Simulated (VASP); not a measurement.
Mn2FeSe3:

```
Se Fe Mn
1.0
     3.52575    0.00000    0.00000
    -1.76287    3.05339    0.00000
     0.00000    0.00000    8.56452
Se Fe Mn
3 1 2
Cartesian
  0.0000 0.0000 4.2823
  1.7629 1.0178 7.1891
  0.0000 2.0356 1.3754
  0.0000 0.0000 0.0000
  1.7629 1.0178 2.8538
  0.0000 2.0356 5.7107
```

Base run:

```yaml
Program: VASP 6.6.1
Functional: PBE
Potentials_or_basis: VASP PAW PBE potentials, release 64 (Se, Fe, Mn_pv)
Cutoff: 520 eV
k_mesh: 9 × 9 × 3
Occupations: fermi-dirac, width 0.05 eV
Spin: collinear spin, ferrimagnetic start
Starting_moments: "[0.0, 0.0, 0.0, 3.0, -4.0, 4.0] μB"
```

Its results: pressure 18.0 GPa; largest force 0.550 eV/Å.

Problem. The run is repeated on the same cell with these changes: spin from collinear spin, ferrimagnetic start to no spin polarisation; further incar settings from ALGO = Normal; EDIFF = 1e-06; NBANDS = 39 to ALGO = Normal; EDIFF = 1e-06; NBANDS = 35. What comes out?

Solution. Pressure -1.4 GPa; largest force 0.198 eV/Å.

Caveats: the cell stands under pressure (at least some runs).

Run times: of two timed runs behind this (PBE single point; inputs of 6 atoms), the shorter took 88 s of wall time and the longer 3.8 min, on one MPI rank of AMD EPYC 9R14 (Zen 4). Launch command: `mpirun -np 1 vasp_std > vasp.out`. The hosts were shared with other jobs.
